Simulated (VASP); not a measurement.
Input of a VASP 6.6.1 run:

File POSCAR:

```
GaN
1.0
    3.1831494054      0.0000000000      0.0000000000
   -1.5915747027      2.7566882491      0.0000000000
    0.0000000000      0.0000000000      5.1836254809
Ga N
2 2
Direct
    0.3333333333      0.6666666667     -0.0008868069
    0.6666666667      0.3333333333      0.4991131931
    0.3333333333      0.6666666667      0.3758868069
    0.6666666667      0.3333333333      0.8758868069
```

INCAR.step1

```
  PREC = Accurate
  ENCUT = 520
  EDIFF = 1E-5
  ISMEAR = 0
  SIGMA = 0.01
  LREAL = False
  LASPH = True
  NELM = 80
  ALGO = Normal
  ISIF = 2
  LWAVE = True
  LCHARG = False
  NBANDS = 26
  GGA = PE
  KPAR = 2
```

The input INCAR.step2:

```
  PREC = Accurate
  ENCUT = 520
  EDIFF = 1E-7
  ISMEAR = 0
  SIGMA = 0.01
  LREAL = False
  LASPH = True
  NELM = 80
  ALGO = Normal
  ISIF = 2
  LWAVE = False
  LCHARG = False
  GGA = PE
  LHFCALC = True
  HFSCREEN = 0.2079
  PRECFOCK = Normal
  NBANDS = 26
  ISTART = 1
  KPAR = 2
```

The input KPOINTS:

```
Automatic mesh
0
Gamma
  6 6 4
```

Potentials or basis: VASP PAW PBE potentials, release 64 (Ga_d, N).

The run is started by

```sh
$ cat potpaw_PBE.64/Ga_d/POTCAR potpaw_PBE.64/N/POTCAR > POTCAR
$ cp INCAR.step1 INCAR
$ mpirun -np 2 vasp_std > vasp.out
$ cp INCAR.step2 INCAR
$ mpirun -np 2 vasp_std > vasp.out
```

(1) What does it give for the band gap on the k mesh?

(2) Predict the largest force.

Answers

(1) 3.21 eV.

(2) 0.014 eV/Å.

Caveat: the PAW data sets were made with another functional, which shifts forces and pressure a little.

Timing: the HSE06 single point behind this (4 atoms in its input) took 1.7 h of wall time on 2 MPI ranks of Intel Xeon Platinum 8259CL (Skylake/Cascade Lake). The host was shared with other jobs, which can slow a run.
